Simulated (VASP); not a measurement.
# GeW (P2_13) in VASP: notebook

Runs on GeW. Level: PBE. Tasks: single point.

Program: VASP 6.6.1. These are calculated values, not measurements. Logs are shortened: lines on timing, memory, paths and dates and some standing lists are left out, and cuts for length are marked.

### Step 1. The cell of the first run

It takes space group P2_13 (No. 198, cubic). Conventional cell: a = 5.005 Å, b = 5.005 Å, c = 5.005 Å, α = 90.00°, β = 90.00°, γ = 90.00°. Ge (site symmetry 3) has 7 W at 2.51 to 2.79 Å and 6 Ge at 3.09 Å within 3.3 Å. W (site symmetry 3) has 7 Ge at 2.51 to 2.79 Å and 6 W at 3.07 Å within 3.3 Å.

### Step 2. Single point, PBE

File INCAR:

```
SYSTEM = GeW
PREC = Accurate ; ENCUT = 500
EDIFF = 1E-6 ; ISMEAR = 0
SIGMA = 0.2 ; LREAL = .False.
LASPH = .True. ; NELM = 120
ALGO = Normal ; ISIF = 2
LWAVE = .False. ; LCHARG = .True.
GGA = PE ; LELF = .True.
LVHAR = .True. ; NBANDS = 66
GGA_COMPAT = .False.
```

File KPOINTS:

```
regular mesh
0
Gamma
  4 4 4
  0 0 0
```

File POSCAR:

```
GeW
1.0
    5.0052523680      0.0000000000      0.0000000000
    0.0000000000      5.0052523680      0.0000000000
    0.0000000000      0.0000000000      5.0052523680
Ge W
4 4
Direct
    0.8469450710      0.8469450710      0.8469450710
    0.3469450710      0.6530549290      0.1530549290
    0.1530549290      0.3469450710      0.6530549290
    0.6530549290      0.1530549290      0.3469450710
    0.1363847536      0.1363847536      0.1363847536
    0.6363847536      0.3636152464      0.8636152464
    0.8636152464      0.6363847536      0.3636152464
    0.3636152464      0.8636152464      0.6363847536
```

Potentials or basis: VASP PAW PBE potentials, release 64 (Ge_d, W_sv).

The run is started by

```
> cat potpaw_PBE.64/Ge_d/POTCAR potpaw_PBE.64/W_sv/POTCAR > POTCAR
> mpirun -np 1 vasp_std > vasp.out
```

OUTCAR:

```text
SYSTEM = GeW
   PREC = Accurate
   ENCUT = 500
   EDIFF = 1E-6
   ISMEAR = 0
   LREAL = .False.
   LASPH = .True.
   NELM = 120
   ISIF = 2
   GGA = PE

 ion  position               nearest neighbor table
   1  0.847  0.847  0.847-   5 2.51   6 2.64   7 2.64   8 2.64   6 2.79   7 2.79   8 2.79
   2  0.347  0.653  0.153-   6 2.51   5 2.64   7 2.64   8 2.64   7 2.79   8 2.79   5 2.79
   3  0.153  0.347  0.653-   7 2.51   6 2.64   5 2.64   8 2.64   8 2.79   5 2.79   6 2.79
   4  0.653  0.153  0.347-   8 2.51   6 2.64   7 2.64   5 2.64   6 2.79   7 2.79   5 2.79
   5  0.136  0.136  0.136-   1 2.51   2 2.64   3 2.64   4 2.64   2 2.79   3 2.79   4 2.79   6 3.07
                             8 3.07   8 3.07   6 3.07   7 3.07   7 3.07
   6  0.636  0.364  0.864-   2 2.51   1 2.64   3 2.64   4 2.64   3 2.79   4 2.79   1 2.79   5 3.07
                             7 3.07   7 3.07   5 3.07   8 3.07   8 3.07
   7  0.864  0.636  0.364-   3 2.51   2 2.64   1 2.64   4 2.64   4 2.79   1 2.79   2 2.79   6 3.07
                             6 3.07   8 3.07   8 3.07   5 3.07   5 3.07
   8  0.364  0.864  0.636-   4 2.51   2 2.64   3 2.64   1 2.64   2 2.79   3 2.79   1 2.79   5 3.07
                             5 3.07   7 3.07   7 3.07   6 3.07   6 3.07

  LATTYP: Found a simple cubic cell.
 ALAT       =     5.0052523680

  Lattice vectors:

 A1 = (   5.0052523680,   0.0000000000,   0.0000000000)
 A2 = (   0.0000000000,   5.0052523680,   0.0000000000)
 A3 = (   0.0000000000,   0.0000000000,   5.0052523680)

Analysis of symmetry for initial positions (statically):
=====================================================================
 Subroutine PRICEL returns:
 Original cell was already a primitive cell.

 Routine SETGRP: Setting up the symmetry group for a
 simple cubic supercell.

 Subroutine GETGRP returns: Found 12 space group operations
 (whereof  3 operations were pure point group operations)
 out of a pool of 48 trial point group operations.

The static configuration has the point symmetry C_3 .
 The point group associated with its full space group is T   .

Analysis of symmetry for dynamics (positions and initial velocities):
=====================================================================
 Subroutine PRICEL returns:
 Original cell was already a primitive cell.

 Routine SETGRP: Setting up the symmetry group for a
 simple cubic supercell.

 Subroutine GETGRP returns: Found 12 space group operations
 (whereof  3 operations were pure point group operations)
 out of a pool of 48 trial point group operations.

The dynamic configuration has the point symmetry C_3 .
 The point group associated with its full space group is T   .

 Subroutine INISYM returns: Found 12 space group operations
 (whereof  3 operations are pure point group operations),
 and found     1 'primitive' translations

----------------------------------------------------------------------------------------

                                     Primitive cell

  volume of cell :     125.3943

  direct lattice vectors                    reciprocal lattice vectors
     5.005252368  0.000000000  0.000000000     0.199790126  0.000000000  0.000000000
     0.000000000  5.005252368  0.000000000     0.000000000  0.199790126  0.000000000
     0.000000000  0.000000000  5.005252368     0.000000000  0.000000000  0.199790126

  length of vectors
     5.005252368  5.005252368  5.005252368     0.199790126  0.199790126  0.199790126

  position of ions in fractional coordinates (direct lattice)
     0.846945071  0.846945071  0.846945071
     0.346945071  0.653054929  0.153054929
     0.153054929  0.346945071  0.653054929
     0.653054929  0.153054929  0.346945071
     0.136384754  0.136384754  0.136384754
     0.636384754  0.363615246  0.863615246
     0.863615246  0.636384754  0.363615246
     0.363615246  0.863615246  0.636384754

  ion indices of the primitive-cell ions
   primitive index   ion index
                 1           1
                 2           2
                 3           3
                 4           4
                 5           5
                 6           6
                 7           7
                 8           8

----------------------------------------------------------------------------------------

 KPOINTS: regular mesh

Automatic generation of k-mesh.
 Grid dimensions read from file:
 generate k-points for:    4    4    4

 Generating k-lattice:

  Cartesian coordinates                     Fractional coordinates (reciprocal lattice)
     0.049947531  0.000000000  0.000000000     0.250000000  0.000000000  0.000000000
     0.000000000  0.049947531  0.000000000     0.000000000  0.250000000  0.000000000
     0.000000000  0.000000000  0.049947531     0.000000000  0.000000000  0.250000000

  Length of vectors
     0.049947531  0.049947531  0.049947531

  Shift w.r.t. Gamma in fractional coordinates (k-lattice)
     0.000000000  0.000000000  0.000000000

 Subroutine IBZKPT returns following result:
 ===========================================

 Found     11 irreducible k-points:

 Following reciprocal coordinates:
            Coordinates               Weight
  0.000000  0.000000  0.000000      1.000000
  0.250000  0.000000  0.000000      6.000000
  0.500000  0.000000  0.000000      3.000000
  0.250000  0.250000  0.000000     12.000000
  0.500000  0.250000  0.000000      6.000000
 -0.250000  0.500000  0.000000      6.000000
  0.500000  0.500000  0.000000      3.000000
  0.250000  0.250000  0.250000      8.000000
  0.500000  0.250000  0.250000     12.000000
  0.500000  0.500000  0.250000      6.000000
  0.500000  0.500000  0.500000      1.000000
   k-points           NKPTS =     11   k-points in BZ     NKDIM =     11   number of bands    NBANDS=     66
   number of dos      NEDOS =    301   number of ions     NIONS =      8
   total plane-waves  NPLWV =  64000
   dimension x,y,z NGX =    40 NGY =   40 NGZ =   40
   dimension x,y,z NGXF=    80 NGYF=   80 NGZF=   80
   ions per type =               4   4
   NGX,Y,Z   is equivalent  to a cutoff of  13.29, 13.29, 13.29 a.u.
   NGXF,Y,Z  is equivalent  to a cutoff of  26.57, 26.57, 26.57 a.u.
 SYSTEM =  GeW
   PREC   = accura    normal or accurate (medium, high low for compatibility)
   ISTART =      0    job   : 0-new  1-cont  2-samecut
   ICHARG =      2    charge: 1-file 2-atom 10-const
   ISPIN  =      1    spin polarized calculation?
   LNONCOLLINEAR =      F non collinear calculations
   LSORBIT =      F    spin-orbit coupling
   LASPH  =      T    aspherical Exc in radial PAW
   ENCUT  =  500.0 eV  36.75 Ry    6.06 a.u.   9.13  9.13  9.13*2*pi/ulx,y,z
   NELM   =    120;   NELMIN=  2; NELMDL= -5     # of ELM steps
   EDIFF  = 0.1E-05   stopping-criterion for ELM
   LREAL  =      F    real-space projection
   EDIFFG = 0.1E-04   stopping-criterion for IOM
   NSW    =      0    number of steps for IOM
   IBRION =     -1    ionic relax: 0-MD 1-quasi-New 2-CG
   NFREE  =      0    steps in history (QN), initial steepest desc. (CG)
   ISIF   =      2    stress and relaxation
   ISYM   =      2    0-nonsym 1-usesym 2-fastsym
   POTIM  = 0.5000    time-step for ionic-motion
   TEBEG  =    0.0;   TEEND  =   0.0 temperature during run
   PSTRESS=    0.0 pullay stress
   NELECT =     112.0000    total number of electrons
   NUPDOWN=      -1.0000    fix difference up-down
   EMIN   =  10.00;   EMAX   =-10.00  energy-range for DOS
   EFERMI =   0.00;   METHOD = LEGACY
   ISMEAR =     0;   SIGMA  =   0.20  broadening in eV -4-tet -1-fermi 0-gaus
   EFERMI_NEDOS =   21; number of points for ismear=-14 and -15
   IALGO  =     38    algorithm
   IMIX   =      4    mixing-type and parameters
     AMIX     =   0.40;   BMIX     =  1.00
     AMIX_MAG =   1.60;   BMIX_MAG =  1.00
  volume/ion in A,a.u.               =      15.67       105.78
  Fermi-wavevector in a.u.,A,eV,Ry     =   1.576600  2.979342 33.819561  2.485668
  Thomas-Fermi vector in A             =   2.677409
   LORBIT       =      0    0 simple, 1 ext, 2 COOP (PROOUT), +10 PAW based schemes
   GGA     = PE    functional components
   LHFCALC =     F    Hartree Fock is set to
   AEXX    =    0.0000 exact exchange contribution
   IVDW    =     0    specifies the selected vdW correction
   LEPSILON=     F    determine dielectric tensor
   LRPA    =     F    only Hartree local field effects (RPA)
 non-spin polarized calculation
 Gauss-broadening in eV      SIGMA  =   0.20
  energy-cutoff  :      500.00
  volume of cell :      125.39
 maximum number of plane-waves:      3218
 NGX is ok and might be reduce to    40

 number of electron     111.9999989 magnetization

 Free energy of the ion-electron system (eV)
  ---------------------------------------------------
  ext. energy  EPLUGINS =         0.00000000
  ---------------------------------------------------
  free energy    TOTEN  =       -68.85276552 eV

  energy without entropy =      -68.73535615  energy(sigma->0) =      -68.79406083

 E-fermi :  10.2147     XC(G=0): -12.9802

 val. band max:       10.1931762384   @ k =   0.5000   0.5000   0.5000
 cond. band min:      10.2399473462   @ k =   0.2500   0.2500   0.2500
 fundamental gap:      0.0467711079
 Fermi energy:        10.2147110170

 k-point     1 :       0.0000    0.0000    0.0000
  band No.  band energies     occupation
      1     -64.0387      2.00000
      2     -64.0117      2.00000
      3     -64.0117      2.00000
      4     -64.0117      2.00000
      5     -28.3820      2.00000
      6     -28.3820      2.00000
[... 58 lines left out ...]
     65      13.7310      0.00000
     66      13.7317      0.00000

 k-point     2 :       0.2500    0.0000    0.0000
  band No.  band energies     occupation
      1     -64.0356      2.00000
      2     -64.0188      2.00000
      3     -64.0108      2.00000
      4     -64.0086      2.00000
      5     -28.4240      2.00000
      6     -28.4026      2.00000
[... 610 lines left out ...]
     65      13.9123      0.00000
     66      13.9123      0.00000

 k-point    11 :       0.5000    0.5000    0.5000
  band No.  band energies     occupation
      1     -64.0184      2.00000
      2     -64.0184      2.00000
      3     -64.0184      2.00000
      4     -64.0184      2.00000
      5     -28.4139      2.00000
      6     -28.4139      2.00000
[... 58 lines left out ...]
     65      13.8005      0.00000
     66      13.8005      0.00000

------------------------ aborting loop because EDIFF is reached ----------------------------------------

  FORCE on cell =-STRESS in cart. coord.  units (eV):
  Direction    XX          YY          ZZ          XY          YZ          ZX
  --------------------------------------------------------------------------------------
  -------------------------------------------------------------------------------------
  Total        0.2536748      0.2536748      0.2536748      0.0000000      0.0000000      0.0000000
  in kB        3.2412305      3.2412305      3.2412305      0.0000000      0.0000000      0.0000000
  external PRESSURE =       3.2412305 kB  Pullay stress =       0.0000000 kB

 VOLUME and BASIS-vectors are now :
 -----------------------------------------------------------------------------
  energy-cutoff  :      500.00
  volume of cell :      125.39
      direct lattice vectors                 reciprocal lattice vectors
     5.005252368  0.000000000  0.000000000     0.199790126  0.000000000  0.000000000
     0.000000000  5.005252368  0.000000000     0.000000000  0.199790126  0.000000000
     0.000000000  0.000000000  5.005252368     0.000000000  0.000000000  0.199790126

 POSITION                                       TOTAL-FORCE (eV/Angst)
 -----------------------------------------------------------------------------------
      4.23917      4.23917      4.23917         0.038485      0.038485      0.038485
      1.73655      3.26870      0.76608         0.038485     -0.038485     -0.038485
      0.76608      1.73655      3.26870        -0.038485      0.038485     -0.038485
      3.26870      0.76608      1.73655        -0.038485     -0.038485      0.038485
      0.68264      0.68264      0.68264         0.032066      0.032066      0.032066
      3.18527      1.81999      4.32261         0.032066     -0.032066     -0.032066
      4.32261      3.18527      1.81999        -0.032066      0.032066     -0.032066
      1.81999      4.32261      3.18527        -0.032066     -0.032066      0.032066
 -----------------------------------------------------------------------------------
    total drift:                               -0.000000     -0.000000      0.000000

  FREE ENERGIE OF THE ION-ELECTRON SYSTEM (eV)
  ---------------------------------------------------
  free  energy   TOTEN  =       -68.8527655165 eV

  energy  without entropy=      -68.7353561526  energy(sigma->0) =      -68.79406083
```

Wall time 2 min (1 thread of Intel Xeon 8481C, shared host); peak memory 0.27 GiB.

Results:

| Quantity | Value |
| --- | --- |
| Free energy | -68.8528 eV |
| Pressure | 0.3 GPa |
| Largest force | 0.067 eV/Å |
| Band gap on the k mesh | zero (bands 56 and 57 overlap by 1.48 eV) |

Forces on the atoms (eV/Å):
```
Ge   0.038  0.038  0.038
Ge   0.038 -0.038 -0.038
Ge  -0.038  0.038 -0.038
Ge  -0.038 -0.038  0.038
W    0.032  0.032  0.032
W    0.032 -0.032 -0.032
W   -0.032  0.032 -0.032
W   -0.032 -0.032  0.032
```

Caveat: spin-orbit coupling is left out, which moves the levels of the heavy elements.

### Step 3. Single point, PBE

File INCAR:

```
PREC = Accurate
ENCUT = 500
EDIFF = 1E-6
ISMEAR = 0
SIGMA = 0.1
LREAL = False
LASPH = True
NELM = 120
ALGO = Normal
ISIF = 2
LWAVE = False
LCHARG = False
GGA = PE
NBANDS = 66
GGA_COMPAT = False
```

File KPOINTS:

```
regular mesh
0
Gamma
  4 4 4
```

File POSCAR:

```
GeW
1.0
    5.0069559216      0.0000000000      0.0000000000
    0.0000000000      5.0069559216      0.0000000000
    0.0000000000      0.0000000000      5.0069559216
Ge W
4 4
Direct
    0.8466232518      0.8466232518      0.8466232518
    0.3466232518      0.6533767482      0.1533767482
    0.1533767482      0.3466232518      0.6533767482
    0.6533767482      0.1533767482      0.3466232518
    0.1371026682      0.1371026682      0.1371026682
    0.6371026682      0.3628973318      0.8628973318
    0.8628973318      0.6371026682      0.3628973318
    0.3628973318      0.8628973318      0.6371026682
```

Potentials or basis: VASP PAW PBE potentials, release 64 (Ge_d, W_sv).

The run is started by

```
> cat potpaw_PBE.64/Ge_d/POTCAR potpaw_PBE.64/W_sv/POTCAR > POTCAR
> mpirun -np 1 vasp_std > vasp.out
```

It took 88 s on 1 thread of Intel Xeon 8481C, shared host; peak memory 0.27 GiB.

The run converged. Its results:

```
Free energy            : -68.8057 eV
Pressure               : -0.1 GPa
Largest force          : 0.154 eV/Å
Band gap on the k mesh : zero (bands 56 and 57 overlap by 1.46 eV)
```

Forces in eV/Å, atoms in the order of the input:
```
Ge   0.089  0.089  0.089
Ge   0.089 -0.089 -0.089
Ge  -0.089  0.089 -0.089
Ge  -0.089 -0.089  0.089
W   -0.039 -0.039 -0.039
W   -0.039  0.039  0.039
W    0.039 -0.039  0.039
W    0.039  0.039 -0.039
```

Levels at points of the mesh, in eV from the Fermi level:
```
           k point  band 54  band 55  band 56  band 57  band 58  band 59
(0.00, 0.00, 0.00)    -1.82    -1.82     0.98     0.98     0.98     1.50
(0.50, 0.00, 0.00)    -1.86    -0.74    -0.74     0.82     0.82     1.38
(0.50, 0.50, 0.00)    -1.23    -0.73    -0.73    -0.48    -0.48     0.69
(0.50, 0.50, 0.50)    -0.07    -0.07    -0.07     0.51     0.51     0.51
```

Caveat: spin-orbit coupling is left out, which moves the levels of the heavy elements.

### Step 4. Single point, PBE

File INCAR:

```
SYSTEM = GeW
PREC = Accurate
ENCUT = 500
EDIFF = 1E-6
ISMEAR = 0
SIGMA = 0.2
LREAL = .False.
LASPH = .True.
NELM = 120
ALGO = Normal
ISIF = 2
LWAVE = .False.
LCHARG = .True.
GGA = PE
LELF = .True.
LVHAR = .True.
NBANDS = 66
GGA_COMPAT = .False.
```

File KPOINTS:

```
Automatic mesh
0
Gamma
  3 3 3
  0 0 0
```

POSCAR is that of step 3.

The run is started by

```
> cat potpaw_PBE.64/Ge_d/POTCAR potpaw_PBE.64/W_sv/POTCAR > POTCAR
> mpirun -np 1 vasp_std > vasp.out
```

Run time: 45 s. Hardware: 1 thread of Intel Xeon 8481C, shared host; peak memory 0.24 GiB.

It converged, with:

```yaml
Free_energy: -68.7878 eV
Pressure: 0.2 GPa
Band_gap_on_the_k_mesh: zero (bands 56 and 57 overlap by 1.13 eV)
```

Levels at points of the mesh, in eV from the Fermi level:
| k point | band 52 | band 53 | band 54 | band 55 | band 56 | band 57 | band 58 | band 59 | band 60 | band 61 |
| --- | --- | --- | --- | --- | --- | --- | --- | --- | --- | --- |
| (0.00, 0.00, 0.00) | -2.65 | -1.67 | -1.67 | -1.67 | 1.13 | 1.13 | 1.13 | 1.67 | 1.67 | 2.83 |

Caveat: the k points lie up to 0.42 Å⁻¹ apart, too coarse for converged energies and pressures of a metal; spin-orbit coupling is left out, which moves the levels of the heavy elements.

### Step 5. Summary

```tsv
cell	k mesh	smearing	gap on the mesh (eV)	pressure (GPa)	largest force (eV/Å)
a = 5.005 Å, 8 atoms, atomic positions A	4 × 4 × 4	gaussian 0.2 eV	none	0.3	0.07
a = 5.007 Å, 8 atoms, atomic positions B	4 × 4 × 4	gaussian 0.1 eV	none	-0.1	0.15
a = 5.007 Å, 8 atoms, atomic positions B	3 × 3 × 3	gaussian 0.2 eV	none	0.2	-
```

Alike in all rows: task single point; level PBE; potentials or basis VASP PAW PBE potentials, release 64 (Ge_d, W_sv); no spin polarisation; cutoff (eV) 500.

Caveats: some runs use coarse meshes; spin-orbit coupling is left out, which moves the levels of the heavy elements.

Absolute energies hang on the potentials; compare differences alone.

The gap in the log of VASP goes by the Fermi energy; the results here count the filled bands.